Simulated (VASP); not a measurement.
# AlAs in VASP: single point with PBEsol

Aim: the single point of AlAs with PBEsol.

Everything below comes from runs of VASP 6.6.1. Logs are shortened: lines on timing, memory, paths and dates and some standing lists are left out, and cuts for length are marked.

### 1 The cell of the first run

The cell holds a slab with vacuum, 6 atoms: a = 4.013 Å, b = 4.013 Å, c = 32.113 Å, α = 90.00°, β = 90.00°, γ = 120.00°.

### 2 Single point, PBEsol

File INCAR:

```
SYSTEM = AlAs
PREC     = Accurate       ! precision mode
ENCUT    = 520            ! plane-wave cutoff, eV
EDIFF    = 1E-7           ! SCF threshold, eV
ISMEAR   = 0              ! smearing method
SIGMA    = 0.1            ! smearing width, eV
LREAL    = .False.        ! projectors in reciprocal space
LASPH    = .True.         ! aspherical terms in the spheres
NELM     = 100            ! most SCF steps
ALGO     = Normal         ! electronic algorithm
ISIF     = 2              ! what is computed and relaxed
LWAVE    = .False.        ! write WAVECAR
LCHARG   = .True.         ! write CHGCAR
LDIPOL   = .True.       
IDIPOL   = 3            
DIPOL    = 0.5 0.5 0.341
GGA      = PS             ! functional
LELF     = .True.         ! ELF
LVHAR    = .True.       
LVACPOTAV= .True.       
NBANDS   = 21             ! bands
```

File KPOINTS:

```
Automatic mesh
0
Gamma
  9 9 1
  0 0 0
```

File POSCAR:

```
AlAs
1.0
    4.0125456551      0.0000000000      0.0000000000
   -2.0062728276      3.4749664712      0.0000000000
    0.0000000000      0.0000000000     32.1128381471
As Al
3 3
Direct
    0.0337679690     -0.0337679690      0.2281946890
    0.3891250735      0.6108749265      0.3276872508
    0.7158340075      0.2841659925      0.4289153128
    0.3671839672      0.6328160328      0.2491668547
    0.7228744374      0.2771255626      0.3519052466
    0.0439916463     -0.0439916463      0.4580654047
```

Potentials or basis: VASP PAW PBE potentials, release 64 (As, Al).

Started as:

```sh
> cat potpaw_PBE.64/As/POTCAR potpaw_PBE.64/Al/POTCAR > POTCAR
> mpirun -np 1 vasp_std > vasp.out
```

OUTCAR:

```text
SYSTEM = AlAs
   PREC = Accurate
   ENCUT = 520
   EDIFF = 1E-7
   ISMEAR = 0
   LREAL = .False.
   LASPH = .True.
   NELM = 100
   ISIF = 2
   GGA = PS

 ion  position               nearest neighbor table
   1  0.034  0.966  0.228-   4 2.41   4 2.41   4 2.41
   2  0.389  0.611  0.328-   5 2.44   5 2.44   5 2.45   4 2.53
   3  0.716  0.284  0.429-   6 2.47   5 2.47   6 2.52   6 2.52
   4  0.367  0.633  0.249-   1 2.41   1 2.41   1 2.41   2 2.53
   5  0.723  0.277  0.352-   2 2.44   2 2.44   2 2.45   3 2.47
   6  0.044  0.956  0.458-   3 2.47   3 2.52   3 2.52

  LATTYP: Found a hexagonal cell.
 ALAT       =     4.0125456551
 C/A-ratio  =     8.0031084771

  Lattice vectors:

 A1 = (   4.0125456551,   0.0000000000,   0.0000000000)
 A2 = (  -2.0062728276,   3.4749664712,   0.0000000000)
 A3 = (   0.0000000000,   0.0000000000,  32.1128381471)

Analysis of symmetry for initial positions (statically):
=====================================================================
 Subroutine PRICEL returns:
 Original cell was already a primitive cell.

 Routine SETGRP: Setting up the symmetry group for a
 hexagonal supercell.

 Subroutine GETGRP returns: Found  2 space group operations
 (whereof  2 operations were pure point group operations)
 out of a pool of 24 trial point group operations.

The static configuration has the point symmetry C_1h.

Analysis of symmetry for dynamics (positions and initial velocities):
=====================================================================
 Subroutine PRICEL returns:
 Original cell was already a primitive cell.

 Routine SETGRP: Setting up the symmetry group for a
 hexagonal supercell.

 Subroutine GETGRP returns: Found  2 space group operations
 (whereof  2 operations were pure point group operations)
 out of a pool of 24 trial point group operations.

The dynamic configuration has the point symmetry C_1h.

 Subroutine INISYM returns: Found  2 space group operations
 (whereof  2 operations are pure point group operations),
 and found     1 'primitive' translations

----------------------------------------------------------------------------------------

                                     Primitive cell

  volume of cell :     447.7641

  direct lattice vectors                    reciprocal lattice vectors
     4.012545655  0.000000000  0.000000000     0.249218348  0.143886280  0.000000000
    -2.006272828  3.474966471  0.000000000     0.000000000  0.287772561  0.000000000
     0.000000000  0.000000000 32.112838147     0.000000000  0.000000000  0.031140194

  length of vectors
     4.012545655  4.012545655 32.112838147     0.287772561  0.287772561  0.031140194

  position of ions in fractional coordinates (direct lattice)
     0.033767969  0.966232031  0.228194689
     0.389125073  0.610874927  0.327687251
     0.715834007  0.284165993  0.428915313
     0.367183967  0.632816033  0.249166855
     0.722874437  0.277125563  0.351905247
     0.043991646  0.956008354  0.458065405

  ion indices of the primitive-cell ions
   primitive index   ion index
                 1           1
                 2           2
                 3           3
                 4           4
                 5           5
                 6           6

----------------------------------------------------------------------------------------

 KPOINTS: Automatic mesh

Automatic generation of k-mesh.
 Grid dimensions read from file:
 generate k-points for:    9    9    1

 Generating k-lattice:

  Cartesian coordinates                     Fractional coordinates (reciprocal lattice)
     0.027690928  0.015987364  0.000000000     0.111111111 -0.000000000  0.000000000
     0.000000000  0.031974729  0.000000000     0.000000000  0.111111111  0.000000000
     0.000000000  0.000000000  0.031140194     0.000000000  0.000000000  1.000000000

  Length of vectors
     0.031974729  0.031974729  0.031140194

  Shift w.r.t. Gamma in fractional coordinates (k-lattice)
     0.000000000  0.000000000  0.000000000

 Subroutine IBZKPT returns following result:
 ===========================================

 Found     25 irreducible k-points:

 Following reciprocal coordinates:
            Coordinates               Weight
  0.000000  0.000000  0.000000      1.000000
  0.111111  0.000000  0.000000      4.000000
 -0.111111  0.111111  0.000000      2.000000
  0.222222 -0.000000  0.000000      4.000000
 -0.222222  0.222222  0.000000      2.000000
  0.333333 -0.000000  0.000000      4.000000
[... 16 lines left out ...]
 -0.222222 -0.444444  0.000000      4.000000
  0.444444  0.333333  0.000000      4.000000
   k-points           NKPTS =     25   k-points in BZ     NKDIM =     25   number of bands    NBANDS=     21
   number of dos      NEDOS =    301   number of ions     NIONS =      6
   total plane-waves  NPLWV = 216000
   dimension x,y,z NGX =    30 NGY =   30 NGZ =  240
   dimension x,y,z NGXF=    60 NGYF=   60 NGZF=  480
   ions per type =               3   3
   NGX,Y,Z   is equivalent  to a cutoff of  12.43, 12.43, 12.42 a.u.
   NGXF,Y,Z  is equivalent  to a cutoff of  24.86, 24.86, 24.85 a.u.
 SYSTEM =  AlAs
   PREC   = accura    normal or accurate (medium, high low for compatibility)
   ISTART =      0    job   : 0-new  1-cont  2-samecut
   ICHARG =      2    charge: 1-file 2-atom 10-const
   ISPIN  =      1    spin polarized calculation?
   LNONCOLLINEAR =      F non collinear calculations
   LSORBIT =      F    spin-orbit coupling
   LASPH  =      T    aspherical Exc in radial PAW
   ENCUT  =  520.0 eV  38.22 Ry    6.18 a.u.   7.46  7.46 59.71*2*pi/ulx,y,z
   NELM   =    100;   NELMIN=  2; NELMDL= -5     # of ELM steps
   EDIFF  = 0.1E-06   stopping-criterion for ELM
   LREAL  =      F    real-space projection
   EDIFFG = 0.1E-05   stopping-criterion for IOM
   NSW    =      0    number of steps for IOM
   IBRION =     -1    ionic relax: 0-MD 1-quasi-New 2-CG
   NFREE  =      0    steps in history (QN), initial steepest desc. (CG)
   ISIF   =      2    stress and relaxation
   ISYM   =      2    0-nonsym 1-usesym 2-fastsym
   POTIM  = 0.5000    time-step for ionic-motion
   TEBEG  =    0.0;   TEEND  =   0.0 temperature during run
   PSTRESS=    0.0 pullay stress
   NELECT =      24.0000    total number of electrons
   NUPDOWN=      -1.0000    fix difference up-down
   EMIN   =  10.00;   EMAX   =-10.00  energy-range for DOS
   EFERMI =   0.00;   METHOD = LEGACY
   ISMEAR =     0;   SIGMA  =   0.10  broadening in eV -4-tet -1-fermi 0-gaus
   EFERMI_NEDOS =   21; number of points for ismear=-14 and -15
   IALGO  =     38    algorithm
   IMIX   =      4    mixing-type and parameters
     AMIX     =   0.40;   BMIX     =  1.00
     AMIX_MAG =   1.60;   BMIX_MAG =  1.00
  volume/ion in A,a.u.               =      74.63       503.61
  Fermi-wavevector in a.u.,A,eV,Ry     =   0.617251  1.166436  5.183812  0.380999
  Thomas-Fermi vector in A             =   1.675271
   LORBIT       =      0    0 simple, 1 ext, 2 COOP (PROOUT), +10 PAW based schemes
   GGA     = PS    functional components
   LHFCALC =     F    Hartree Fock is set to
   AEXX    =    0.0000 exact exchange contribution
   IVDW    =     0    specifies the selected vdW correction
   LEPSILON=     F    determine dielectric tensor
   LRPA    =     F    only Hartree local field effects (RPA)
 non-spin polarized calculation
 Gauss-broadening in eV      SIGMA  =   0.10
  energy-cutoff  :      520.00
  volume of cell :      447.76
 maximum number of plane-waves:     12137
 NGX is ok and might be reduce to    30

 dipolmoment           0.000000      0.000000      0.000002 electrons x Angstroem

 number of electron      23.9999999 magnetization

 dipolmoment           0.000000      0.000000     -0.161148 electrons x Angstroem

 Free energy of the ion-electron system (eV)
  ---------------------------------------------------
  ext. energy  EPLUGINS =         0.00000000
  ---------------------------------------------------
  free energy    TOTEN  =       -27.67530323 eV

  energy without entropy =      -27.66554362  energy(sigma->0) =      -27.67042342

 E-fermi :  -1.9539     XC(G=0):  -3.2763

 val. band max:       -2.0032860082   @ k =  -0.2222   0.4444   0.0000
 cond. band min:      -1.8785796894   @ k =   0.4444   0.4444   0.0000
 fundamental gap:      0.1247063188
 Fermi energy:        -1.9538531606

 k-point     1 :       0.0000    0.0000    0.0000
  band No.  band energies     occupation
      1     -14.2560      2.00000
      2     -13.5461      2.00000
      3     -12.5312      2.00000
      4      -7.4850      2.00000
      5      -5.4766      2.00000
      6      -3.3558      2.00000
[... 13 lines left out ...]
     20       2.2015      0.00000
     21       2.2176      0.00000

 k-point     2 :       0.1111    0.0000    0.0000
  band No.  band energies     occupation
      1     -14.1556      2.00000
      2     -13.4523      2.00000
      3     -12.4376      2.00000
      4      -7.4177      2.00000
      5      -5.5093      2.00000
      6      -4.0769      2.00000
[... 13 lines left out ...]
     20       2.1277      0.00000
     21       2.3486      0.00000

 k-point     3 :      -0.1111    0.1111    0.0000
  band No.  band energies     occupation
      1     -14.1548      2.00000
      2     -13.4526      2.00000
      3     -12.4371      2.00000
      4      -7.4171      2.00000
      5      -5.5186      2.00000
      6      -4.1098      2.00000
[... 13 lines left out ...]
     20       2.0730      0.00000
     21       2.3842      0.00000
[... 457 lines left out ...]
 k-point    23 :      -0.2222   -0.4444    0.0000
  band No.  band energies     occupation
      1     -12.9923      2.00000
      2     -12.4868      2.00000
      3     -11.4593      2.00000
      4      -7.7415      2.00000
      5      -7.5520      2.00000
      6      -6.8212      2.00000
[... 13 lines left out ...]
     20       3.3131      0.00000
     21       3.6671      0.00000

 k-point    24 :       0.4444    0.3333    0.0000
  band No.  band energies     occupation
      1     -12.9843      2.00000
      2     -12.4943      2.00000
      3     -11.4526      2.00000
      4      -7.7825      2.00000
      5      -7.5547      2.00000
      6      -6.8079      2.00000
[... 13 lines left out ...]
     20       3.3795      0.00000
     21       3.6591      0.00000

 [... further k-points ...]
[... 5 lines left out ...]
  --------------------------------------------------------------------------------------
  -------------------------------------------------------------------------------------
  Total       -0.2365261     -0.3226262      0.4214335     -0.0745649     -0.0780553      0.1351958
  in kB       -0.8463313     -1.1544124      1.5079616     -0.2668061     -0.2792954      0.4837539
  external PRESSURE =      -0.1642607 kB  Pullay stress =       0.0000000 kB

 VOLUME and BASIS-vectors are now :
 -----------------------------------------------------------------------------
  energy-cutoff  :      520.00
  volume of cell :      447.76
      direct lattice vectors                 reciprocal lattice vectors
     4.012545655  0.000000000  0.000000000     0.249218348  0.143886280  0.000000000
    -2.006272828  3.474966471  0.000000000     0.000000000  0.287772561  0.000000000
     0.000000000  0.000000000 32.112838147     0.000000000  0.000000000  0.031140194

 POSITION                                       TOTAL-FORCE (eV/Angst)
 -----------------------------------------------------------------------------------
     -1.80303      3.35762      7.32798         0.013435     -0.007757     -0.041813
      0.33580      2.12277     10.52297         0.000678     -0.000392      0.286978
      2.30220      0.98747     13.77369        -0.227725      0.131477      1.231088
      0.20374      2.19901      8.00145         0.003612     -0.002086     -0.129690
      2.34458      0.96300     11.30068        -0.014177      0.008185     -0.467898
     -1.74150      3.32210     14.70978         0.224177     -0.129428     -0.878664
 -----------------------------------------------------------------------------------
    total drift:                               -0.000092      0.000053     -0.000587

  FREE ENERGIE OF THE ION-ELECTRON SYSTEM (eV)
  ---------------------------------------------------
  free  energy   TOTEN  =       -27.6753032270 eV

  energy  without entropy=      -27.6655436187  energy(sigma->0) =      -27.67042342

 vacuum level on the upper side and lower side of the slab         1.661         3.752
```

Wall time 14 min (1 thread of AMD EPYC 7R13 (Zen 3), shared host); peak memory 0.55 GiB.

What came out:

```yaml
Free_energy: -27.6753 eV
Largest_force: 1.259 eV/Å
Band_gap_on_the_k_mesh: 0.12 eV (least direct gap 0.17 eV)
```

Forces on the atoms (eV/Å):
```
As   0.013 -0.008 -0.042
As   0.001  0.000  0.287
As  -0.228  0.131  1.231
Al   0.004 -0.002 -0.130
Al  -0.014  0.008 -0.468
Al   0.224 -0.129 -0.879
```

Caveat: semilocal functionals underestimate gaps, and a narrow one can read as zero; the PAW data sets were made with another functional, which shifts forces and pressure a little.
